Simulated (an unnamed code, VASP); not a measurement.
One calculation of Sb2O, two programs

```
Sb O
1.0
     4.33626    0.00000    0.00000
    -0.21749    4.55589    0.00000
    -1.99582   -2.24801    3.92454
Sb O
2 1
Direct
  0.73349 0.77568 0.50373
  0.26651 0.22432 0.49627
  0.50000 0.50000 0.00000
```

Alike in both runs: task single point; functional PBE; k mesh 4 × 4 × 4; occupations gaussian, width 0.1 eV; no spin polarisation.

|  | VASP | unnamed code |
| --- | --- | --- |
| version | VASP 6.6.1 | unnamed code |
| potentials or method | VASP PAW PBE potentials, release 64 (Sb, O) | scalar-relativistic, plane waves, PAW |
| plane-wave cutoff (eV) | 600 | 420 |
| valence electrons in the cell | 16 | 36 |

```csv
,VASP,unnamed code,unnamed code less VASP
gap on the k mesh at the Fermi level (eV),none,none,-
pressure (GPa),0.3,0.3,+0.01
"traceless stress, the component that is largest in VASP (GPa)",-0.61,-0.52,+0.091
rms of the force components (eV/Å),0.053,0.051,-0.0024
```

Atom by atom the forces differ by 0.023 eV/Å (rms over components). A gap of «none» marks a metal or a gap that the smearing closes. VASP's potentials hold 16 valence electrons a cell and the unnamed code's 36, so a difference there can come from the potentials and not from the codes.

The k mesh is coarse, so the values compare programs but aren't converged. Neither program's run includes spin-orbit coupling.

Time and hardware:

- unnamed code: 1.4 s of wall time on 1 thread of an AMD EPYC 9R45 (Zen 5), started by `dft run input.yaml --threads 1 --pin off --max-ram 2560MiB --backend cpu --events-out ev --progress --plain --runs-dir out`.

Each time is that of a single run on a host shared with other jobs, which can slow it. A run may also have computed things that aren't shown. The unnamed code was a development build. These times show the scale of the cost.
